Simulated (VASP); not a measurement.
Zr2N:

```
CELL_PARAMETERS angstrom
5.41169 0.06418 -0.01060
0.06418 5.36851 0.01709
-0.00648 0.01045 3.33232
ATOMIC_POSITIONS crystal
Zr 0.30532 0.29893 0.00789
Zr 0.71034 0.68743 0.99757
Zr 0.80291 0.21492 0.51133
Zr 0.20677 0.79505 0.48916
N 0.00117 0.00493 0.99965
N 0.50060 0.51026 0.50577
```

Program: VASP 6.6.1. Alike in all runs: task single point; level r2SCAN; potentials or basis VASP PAW PBE potentials, release 64 (Zr_sv, N); no spin polarisation; cell as given; cutoff (eV) 520; smearing gaussian 0.1 eV.

Problem. Order these runs on this cell by their pressure, lowest first.
A. k mesh 2 × 2 × 4
B. k mesh 1 × 1 × 1
C. k mesh 1 × 1 × 2

Solution. A (0.4 GPa), C (4.0 GPa), B (9.8 GPa).

Caveats: all runs use coarse meshes; the PAW data sets were made with another functional, which shifts forces and pressure a little.

Run times: 3 timed runs behind this (r2SCAN single point; inputs of 6 atoms) needed 2.2 to 5 min of wall time each, on one MPI rank of Intel Xeon 8259CL. Launch command of the longest: `mpirun -np 1 vasp_std > vasp.out`. The hosts were shared, so the times are rough.
